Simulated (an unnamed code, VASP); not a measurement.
## TaTiAlWC4: VASP beside the unnamed code

```xyz
16
Lattice="-4.3599 4.3637 -0.0236 -4.3363 0.0000 4.3362 0.0237 4.3638 4.3599" Properties=species:S:1:pos:R:3 pbc="T T T"
C    -6.5134    6.5612    6.4997
C    -4.3175    4.3609    6.5275
C    -4.3453    6.5611    4.3316
C    -6.5274    4.3608    4.3175
C    -2.1631    4.3608    4.3456
C    -4.3454    2.1606    4.3316
C    -4.3732    4.3609    2.1355
C    -2.1772    2.1605    2.1635
Al   -8.6817    8.7245    8.6676
Al   -2.1534    4.3610    6.5232
Ti   -2.1652    6.5428    4.3433
Ti   -6.5253    6.5425    4.3197
Ta   -4.3333    2.1789    6.5115
Ta   -4.3335    6.5428    6.5114
W    -6.5135    4.3608    6.4996
W    -4.3452    4.3608    4.3316
```

Alike in both runs: functional PBE; k mesh 3 × 3 × 3; occupations gaussian, width 0.1 eV; no spin polarisation.

The unnamed code relaxed the structure, and its values are those at the end. VASP's run is a single point on that final structure, the one shown.

```csv
,VASP,unnamed code
version,VASP 6.6.1,unnamed code
potentials or method,"VASP PAW PBE potentials, release 64 (C, Al, Ti_sv, Ta_pv, W_sv)","scalar-relativistic, plane waves, PAW"
plane-wave cutoff (eV),520,420
valence electrons in the cell,112,116
```

The unnamed code gave:

| Property | Result |
| --- | --- |
| gap on the k mesh at the Fermi level (eV) | none |
| pressure (GPa) | 0.0 |
| rms of the force components (eV/Å) | 0.002 |

Estimate VASP's values.

gap on the k mesh at the Fermi level (eV): none; pressure (GPa): 0.4; rms of the force components (eV/Å): 0.012.

A gap of «none» marks a metal or a gap that the smearing closes. With one functional, cell and mesh, what is left measures potentials, basis and numerics. VASP's potentials hold 112 valence electrons a cell and the unnamed code's 116, so a difference there can come from the potentials and not from the codes.

The k mesh is coarse, so the values compare programs but aren't converged. Spin-orbit coupling is off throughout.

Run times:

- unnamed code: 13 s of wall time on 4 threads of an Intel Xeon 6975P-C (Granite Rapids), started by `dft run input.yaml --threads 4 --pin off --max-ram 9216MiB --backend cpu --events-out ev --progress --plain --runs-dir out`.

Each run was timed once on a shared host, so it is rough. The unnamed code's time covers its whole relaxation, of 5 steps. The unnamed code was a development build. These times show the scale of the cost.
